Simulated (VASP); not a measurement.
SnSe2: single point with PBE+D3(BJ)

The system is SnSe2.

```xyz
6
Lattice="3.8373 0.0000 0.0000 -1.9187 3.3232 0.0000 0.0000 0.0000 12.0074" Properties=species:S:1:pos:R:3 pbc="T T T"
Se    0.0000    0.0000    1.4055
Se    0.0000    2.2155    4.6009
Se    1.9187    1.1077    7.4092
Se    0.0000    2.2155   10.6046
Sn    1.9187    1.1077    2.9992
Sn    0.0000    0.0000    9.0029
```

| Property | Result |
| --- | --- |
| Program | VASP 6.6.1 |
| Task | single point |
| Functional | PBE |
| Dispersion | D3(BJ) |
| Potentials or basis | VASP PAW PBE potentials, release 64 (Se, Sn_d) |
| Cutoff | 500 eV |
| k mesh | 12 × 12 × 4 |
| Occupations | gaussian, width 0.01 eV |
| Spin | no spin polarisation |
| Dipole correction | no |
| Further INCAR settings | ALGO = Normal; EDIFF = 1e-06; NBANDS = 35 |

* Pressure: 0.1 GPa
* Largest force: 0.014 eV/Å
* Band gap on the k mesh: 0.16 eV (least direct gap 0.53 eV)
* Dispersion energy per atom: -0.364 eV

Forces on the atoms (eV/Å):
```
Se   0.000  0.000 -0.014
Se   0.000  0.000  0.014
Se   0.000  0.000 -0.014
Se   0.000  0.000  0.014
Sn   0.000  0.000  0.000
Sn   0.000  0.000  0.000
```

Levels at points of the mesh, in eV from the valence-band top:
| k point | band 23 | band 24 | band 25 | band 26 | band 27 | band 28 | band 29 | band 30 |
| --- | --- | --- | --- | --- | --- | --- | --- | --- |
| (0.00, 0.00, 0.00) | -0.55 | -0.28 | -0.28 | -0.15 | 0.69 | 2.45 | 2.84 | 2.91 |
| (0.50, 0.00, 0.00) | -1.25 | -0.99 | -0.56 | -0.37 | 0.16 | 0.78 | 3.54 | 4.09 |
| (0.00, 0.00, 0.50) | -0.38 | -0.38 | -0.38 | -0.38 | 1.77 | 1.77 | 2.91 | 2.91 |
| (0.50, 0.00, 0.50) | -1.33 | -1.33 | -0.67 | -0.67 | 0.78 | 0.78 | 3.64 | 3.64 |

Wall time 4.4 min on 1 thread of Oxide Virtual Turin-like Processor (shared host), peak memory 0.37 GiB.

Caveat: semilocal functionals underestimate gaps, and a narrow one can read as zero; spin-orbit coupling is left out, which moves the levels of the heavy elements. A k mesh can miss the band edges.
